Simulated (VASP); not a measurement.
# CoSi2 (Fm-3m) in VASP: notebook

CoSi2 is run at these levels: PBE; tasks: single point.

Everything below comes from runs of VASP 6.6.1. Logs are shortened: lines on timing, memory, paths and dates and some standing lists are left out, and cuts for length are marked.

### 1 The cell of the first run

Symmetry: Fm-3m, No. 225, cubic system. Conventional cell: a = 5.356 Å, b = 5.356 Å, c = 5.356 Å, α = 90.00°, β = 90.00°, γ = 90.00°. Within 3.1 Å of Co (site symmetry m-3m) lie 8 Si at 2.32 Å. Within 3.1 Å of Si (site symmetry -43m) lie 4 Co at 2.32 Å and 6 Si at 2.68 Å.

### 2 Single point, PBE

Contents of INCAR:

```
SYSTEM = CoSi2
ALGO = Normal
EDIFF = 1E-6
ENCUT = 600
GGA = PE
GGA_COMPAT = .False.
ISIF = 2
ISMEAR = 0
LASPH = .True.
LCHARG = .False.
LREAL = .False.
LWAVE = .False.
NBANDS = 16
NELM = 120
PREC = Accurate
SIGMA = 0.02
```

Contents of KPOINTS:

```
k-points
0
Gamma
  14 14 14
  0 0 0
```

Contents of POSCAR:

```
CoSi2
1.0
    0.0000000000      2.6780000000      2.6780000000
    2.6780000000      0.0000000000      2.6780000000
    2.6780000000      2.6780000000      0.0000000000
Co Si
1 2
Direct
    0.0000000000      0.0000000000      0.0000000000
    0.7500000000      0.7500000000      0.7500000000
    0.2500000000      0.2500000000      0.2500000000
```

Potentials or basis: VASP PAW PBE potentials, release 64 (Co, Si).

Launch:

```sh
$ cat potpaw_PBE.64/Co/POTCAR potpaw_PBE.64/Si/POTCAR > POTCAR
$ mpirun -np 1 vasp_std > vasp.out
```

OUTCAR:

```text
SYSTEM = CoSi2
   EDIFF = 1E-6
   ENCUT = 600
   GGA = PE
   ISIF = 2
   ISMEAR = 0
   LASPH = .True.
   LREAL = .False.
   NELM = 120
   PREC = Accurate

 ion  position               nearest neighbor table
   1  0.000  0.000  0.000-   2 2.32   3 2.32   2 2.32   2 2.32   3 2.32   2 2.32   3 2.32   3 2.32

   2  0.750  0.750  0.750-   1 2.32   1 2.32   1 2.32   1 2.32   3 2.68   3 2.68   3 2.68   3 2.68
                             3 2.68   3 2.68
   3  0.250  0.250  0.250-   1 2.32   1 2.32   1 2.32   1 2.32   2 2.68   2 2.68   2 2.68   2 2.68
                             2 2.68   2 2.68

  LATTYP: Found a face centered cubic cell.
 ALAT       =     5.3560000000

  Lattice vectors:

 A1 = (   0.0000000000,   2.6780000000,   2.6780000000)
 A2 = (   2.6780000000,   0.0000000000,   2.6780000000)
 A3 = (   2.6780000000,   2.6780000000,   0.0000000000)

Analysis of symmetry for initial positions (statically):
=====================================================================
 Subroutine PRICEL returns:
 Original cell was already a primitive cell.

 Routine SETGRP: Setting up the symmetry group for a
 face centered cubic supercell.

 Subroutine GETGRP returns: Found 48 space group operations
 (whereof 48 operations were pure point group operations)
 out of a pool of 48 trial point group operations.

The static configuration has the point symmetry O_h .

Analysis of symmetry for dynamics (positions and initial velocities):
=====================================================================
 Subroutine PRICEL returns:
 Original cell was already a primitive cell.

 Routine SETGRP: Setting up the symmetry group for a
 face centered cubic supercell.

 Subroutine GETGRP returns: Found 48 space group operations
 (whereof 48 operations were pure point group operations)
 out of a pool of 48 trial point group operations.

The dynamic configuration has the point symmetry O_h .

 Subroutine INISYM returns: Found 48 space group operations
 (whereof 48 operations are pure point group operations),
 and found     1 'primitive' translations

----------------------------------------------------------------------------------------

                                     Primitive cell

  volume of cell :      38.4115

  direct lattice vectors                    reciprocal lattice vectors
     0.000000000  2.678000000  2.678000000    -0.186706497  0.186706497  0.186706497
     2.678000000  0.000000000  2.678000000     0.186706497 -0.186706497  0.186706497
     2.678000000  2.678000000  0.000000000     0.186706497  0.186706497 -0.186706497

  length of vectors
     3.787263920  3.787263920  3.787263920     0.323385140  0.323385140  0.323385140

  position of ions in fractional coordinates (direct lattice)
     0.000000000  0.000000000  0.000000000
     0.750000000  0.750000000  0.750000000
     0.250000000  0.250000000  0.250000000

  ion indices of the primitive-cell ions
   primitive index   ion index
                 1           1
                 2           2
                 3           3

----------------------------------------------------------------------------------------

 KPOINTS: k-points

Automatic generation of k-mesh.
 Grid dimensions read from file:
 generate k-points for:   14   14   14

 Generating k-lattice:

  Cartesian coordinates                     Fractional coordinates (reciprocal lattice)
    -0.013336178  0.013336178  0.013336178     0.071428571  0.000000000  0.000000000
     0.013336178 -0.013336178  0.013336178     0.000000000  0.071428571  0.000000000
     0.013336178  0.013336178 -0.013336178     0.000000000  0.000000000  0.071428571

  Length of vectors
     0.023098939  0.023098939  0.023098939

  Shift w.r.t. Gamma in fractional coordinates (k-lattice)
     0.000000000  0.000000000  0.000000000

 Subroutine IBZKPT returns following result:
 ===========================================

 Found    104 irreducible k-points:

 Following reciprocal coordinates:
            Coordinates               Weight
  0.000000  0.000000  0.000000      1.000000
  0.071429  0.000000  0.000000      8.000000
  0.142857  0.000000  0.000000      8.000000
  0.214286  0.000000  0.000000      8.000000
  0.285714  0.000000  0.000000      8.000000
  0.357143  0.000000  0.000000      8.000000
[... 16 lines left out ...]
  0.214286  0.142857  0.000000     24.000000
  0.285714  0.142857  0.000000     24.000000
 [... further k-points ...]
   k-points           NKPTS =    104   k-points in BZ     NKDIM =    104   number of bands    NBANDS=     16
   number of dos      NEDOS =    301   number of ions     NIONS =      3
   total plane-waves  NPLWV =  27000
   dimension x,y,z NGX =    30 NGY =   30 NGZ =   30
   dimension x,y,z NGXF=    60 NGYF=   60 NGZF=   60
   ions per type =               1   2
   NGX,Y,Z   is equivalent  to a cutoff of  13.17, 13.17, 13.17 a.u.
   NGXF,Y,Z  is equivalent  to a cutoff of  26.34, 26.34, 26.34 a.u.
 SYSTEM =  CoSi2
   PREC   = accura    normal or accurate (medium, high low for compatibility)
   ISTART =      0    job   : 0-new  1-cont  2-samecut
   ICHARG =      2    charge: 1-file 2-atom 10-const
   ISPIN  =      1    spin polarized calculation?
   LNONCOLLINEAR =      F non collinear calculations
   LSORBIT =      F    spin-orbit coupling
   LASPH  =      T    aspherical Exc in radial PAW
   ENCUT  =  600.0 eV  44.10 Ry    6.64 a.u.   7.56  7.56  7.56*2*pi/ulx,y,z
   NELM   =    120;   NELMIN=  2; NELMDL= -5     # of ELM steps
   EDIFF  = 0.1E-05   stopping-criterion for ELM
   LREAL  =      F    real-space projection
   EDIFFG = 0.1E-04   stopping-criterion for IOM
   NSW    =      0    number of steps for IOM
   IBRION =     -1    ionic relax: 0-MD 1-quasi-New 2-CG
   NFREE  =      0    steps in history (QN), initial steepest desc. (CG)
   ISIF   =      2    stress and relaxation
   ISYM   =      2    0-nonsym 1-usesym 2-fastsym
   POTIM  = 0.5000    time-step for ionic-motion
   TEBEG  =    0.0;   TEEND  =   0.0 temperature during run
   PSTRESS=    0.0 pullay stress
   NELECT =      17.0000    total number of electrons
   NUPDOWN=      -1.0000    fix difference up-down
   EMIN   =  10.00;   EMAX   =-10.00  energy-range for DOS
   EFERMI =   0.00;   METHOD = LEGACY
   ISMEAR =     0;   SIGMA  =   0.02  broadening in eV -4-tet -1-fermi 0-gaus
   EFERMI_NEDOS =   21; number of points for ismear=-14 and -15
   IALGO  =     38    algorithm
   IMIX   =      4    mixing-type and parameters
     AMIX     =   0.40;   BMIX     =  1.00
     AMIX_MAG =   1.60;   BMIX_MAG =  1.00
  volume/ion in A,a.u.               =      12.80        86.40
  Fermi-wavevector in a.u.,A,eV,Ry     =   1.247586  2.357596 21.177078  1.556471
  Thomas-Fermi vector in A             =   2.381712
   LORBIT       =      0    0 simple, 1 ext, 2 COOP (PROOUT), +10 PAW based schemes
   GGA     = PE    functional components
   LHFCALC =     F    Hartree Fock is set to
   AEXX    =    0.0000 exact exchange contribution
   IVDW    =     0    specifies the selected vdW correction
   LEPSILON=     F    determine dielectric tensor
   LRPA    =     F    only Hartree local field effects (RPA)
 non-spin polarized calculation
 Gauss-broadening in eV      SIGMA  =   0.02
  energy-cutoff  :      600.00
  volume of cell :       38.41
 maximum number of plane-waves:      1307
   NGX = 15   NGY = 15   NGZ = 15

 number of electron      17.0000005 magnetization

 Free energy of the ion-electron system (eV)
  ---------------------------------------------------
  ext. energy  EPLUGINS =         0.00000000
  ---------------------------------------------------
  free energy    TOTEN  =       -19.29428615 eV

  energy without entropy =      -19.29384747  energy(sigma->0) =      -19.29406681

 E-fermi :  10.1219     XC(G=0): -11.7462

 val. band max:       10.1027295107   @ k =   0.4286   0.2143   0.0714
 cond. band min:      10.1221838007   @ k =   0.3571   0.0714   0.0000
 fundamental gap:      0.0194542900
 Fermi energy:        10.1218714989

 k-point     1 :       0.0000    0.0000    0.0000
  band No.  band energies     occupation
      1      -3.0317      2.00000
      2       6.0162      2.00000
      3       6.0162      2.00000
      4       6.0162      2.00000
      5       8.1873      2.00000
      6       8.1873      2.00000
[... 8 lines left out ...]
     15      15.7603      0.00000
     16      15.7603      0.00000

 k-point     2 :       0.0714    0.0000    0.0000
  band No.  band energies     occupation
      1      -2.9542      2.00000
      2       5.8210      2.00000
      3       6.0440      2.00000
      4       6.0440      2.00000
      5       8.1635      2.00000
      6       8.1635      2.00000
[... 8 lines left out ...]
     15      15.4937      0.00000
     16      15.6154      0.00000

 k-point     3 :       0.1429    0.0000    0.0000
  band No.  band energies     occupation
      1      -2.7227      2.00000
      2       5.2894      2.00000
      3       6.1224      2.00000
      4       6.1224      2.00000
      5       8.1063      2.00000
      6       8.1063      2.00000
[... 8 lines left out ...]
     15      15.4432      0.00000
     16      16.0349      0.00000

 k-point     4 :       0.2143    0.0000    0.0000
  band No.  band energies     occupation
      1      -2.3405      2.00000
      2       4.5187      2.00000
      3       6.2354      2.00000
      4       6.2354      2.00000
      5       8.0537      2.00000
      6       8.0537      2.00000
[... 8 lines left out ...]
     15      16.2503      0.00000
     16      17.0929      0.00000
[... 324 lines left out ...]
 k-point    22 :       0.1429    0.1429    0.0000
  band No.  band energies     occupation
      1      -2.6198      2.00000
      2       5.3757      2.00000
      3       6.0371      2.00000
      4       6.0371      2.00000
      5       7.7857      2.00000
      6       8.2898      2.00000
[... 8 lines left out ...]
     15      16.5567      0.00000
     16      16.5567      0.00000

 k-point    23 :       0.2143    0.1429    0.0000
  band No.  band energies     occupation
      1      -2.3393      2.00000
      2       4.9388      2.00000
      3       6.0746      2.00000
      4       6.1148      2.00000
      5       7.5616      2.00000
      6       8.3270      2.00000
[... 8 lines left out ...]
     15      17.4219      0.00000
     16      17.5339      0.00000

 k-point    24 :       0.2857    0.1429    0.0000
  band No.  band energies     occupation
      1      -1.9110      2.00000
      2       4.2418      2.00000
      3       6.1525      2.00000
      4       6.2280      2.00000
      5       7.3616      2.00000
      6       8.3642      2.00000
[... 8 lines left out ...]
     15      18.4243      0.00000
     16      18.6777      0.00000

 [... further k-points ...]

------------------------ aborting loop because EDIFF is reached ----------------------------------------

  FORCE on cell =-STRESS in cart. coord.  units (eV):
  Direction    XX          YY          ZZ          XY          YZ          ZX
  --------------------------------------------------------------------------------------
  -------------------------------------------------------------------------------------
  Total        0.0321010      0.0321010      0.0321010     -0.0000000     -0.0000000     -0.0000000
  in kB        1.3389615      1.3389615      1.3389615     -0.0000000     -0.0000000     -0.0000000
  external PRESSURE =       1.3389615 kB  Pullay stress =       0.0000000 kB

 VOLUME and BASIS-vectors are now :
 -----------------------------------------------------------------------------
  energy-cutoff  :      600.00
  volume of cell :       38.41
      direct lattice vectors                 reciprocal lattice vectors
     0.000000000  2.678000000  2.678000000    -0.186706497  0.186706497  0.186706497
     2.678000000  0.000000000  2.678000000     0.186706497 -0.186706497  0.186706497
     2.678000000  2.678000000  0.000000000     0.186706497  0.186706497 -0.186706497

 POSITION                                       TOTAL-FORCE (eV/Angst)
 -----------------------------------------------------------------------------------
      0.00000      0.00000      0.00000        -0.000000      0.000000      0.000000
      4.01700      4.01700      4.01700         0.000000      0.000000      0.000000
      1.33900      1.33900      1.33900        -0.000000     -0.000000     -0.000000
 -----------------------------------------------------------------------------------
    total drift:                                0.000000     -0.000000     -0.000000

  FREE ENERGIE OF THE ION-ELECTRON SYSTEM (eV)
  ---------------------------------------------------
  free  energy   TOTEN  =       -19.2942861546 eV

  energy  without entropy=      -19.2938474671  energy(sigma->0) =      -19.29406681
```

Wall time 1.9 min (1 thread of Intel Xeon (Emerald Rapids), shared host); peak memory 0.22 GiB.

Results:

* Free energy: -19.2943 eV
* Pressure: 0.1 GPa
* Band gap on the k mesh: zero (an odd number of electrons rules out a gap without spin polarisation)

Levels at points of the mesh, in eV from the Fermi level:
| k point | band 5 | band 6 | band 7 | band 8 | band 9 | band 10 | band 11 | band 12 | band 13 | band 14 |
| --- | --- | --- | --- | --- | --- | --- | --- | --- | --- | --- |
| (0.00, 0.00, 0.00) | -1.93 | -1.93 | 0.73 | 3.38 | 3.38 | 3.38 | 3.42 | 3.42 | 3.42 | 5.64 |
| (0.50, 0.00, 0.00) | -2.20 | -1.65 | -1.65 | -0.50 | -0.50 | 2.66 | 3.38 | 3.38 | 4.32 | 10.34 |
| (0.50, 0.50, 0.00) | -3.69 | -1.98 | -1.98 | -1.94 | -1.36 | 1.54 | 2.90 | 8.52 | 9.56 | 9.56 |

Caveat: an odd number of electrons without spin polarisation forces a metal; a magnetic or distorted state may lie lower.

### 3 Single point, PBE, collinear spin, ferromagnetic start

Contents of INCAR:

```
  PREC = Accurate
  ENCUT = 600
  EDIFF = 1E-6
  ISMEAR = 0
  SIGMA = 0.02
  LREAL = F
  LASPH = T
  NELM = 200
  ALGO = Normal
  ISIF = 2
  LWAVE = F
  LCHARG = F
  ISPIN = 2
  MAGMOM = 2 0 0
  LORBIT = 11
  LMAXMIX = 4
  GGA = PE
  NBANDS = 20
  GGA_COMPAT = F
```

Contents of KPOINTS:

```
regular mesh
0
Gamma
  14 14 14
```

POSCAR is that of step 2.

Potentials or basis: VASP PAW PBE potentials, release 64 (Co, Si).

Launch:

```sh
$ cat potpaw_PBE.64/Co/POTCAR potpaw_PBE.64/Si/POTCAR > POTCAR
$ mpirun -np 1 vasp_std > vasp.out
```

It took 3.9 min on 1 thread of Intel Xeon (Emerald Rapids), shared host; peak memory 0.29 GiB.

Results (log left out):

```
Free energy                                           : -19.2943 eV
Pressure                                              : 0.2 GPa
Net moment                                            : 0.00 μB per cell
Valence electrons inside the program's atomic spheres : Co 8.86; Si 1.59
```

Levels at points of the mesh, in eV from the Fermi level:
Spin up:
```tsv
k point	band 5	band 6	band 7	band 8	band 9	band 10	band 11	band 12	band 13	band 14
(0.00, 0.00, 0.00)	-1.93	-1.93	0.73	3.38	3.38	3.38	3.42	3.42	3.42	5.64
(0.50, 0.00, 0.00)	-2.20	-1.65	-1.65	-0.50	-0.50	2.66	3.38	3.38	4.32	10.34
(0.50, 0.50, 0.00)	-3.69	-1.98	-1.98	-1.94	-1.36	1.54	2.90	8.52	9.56	9.56
```
Spin down:
```
           k point  band 6  band 7  band 8  band 9  band 10  band 11  band 12  band 13
(0.00, 0.00, 0.00)   -1.94    0.73    3.38    3.38     3.38     3.42     3.42     3.42
(0.50, 0.00, 0.00)   -1.65   -1.65   -0.50   -0.50     2.66     3.38     3.38     4.32
(0.50, 0.50, 0.00)   -1.98   -1.98   -1.94   -1.36     1.54     2.90     8.52     9.56
```

Caveat: the moments typed at the start vanished in this run.
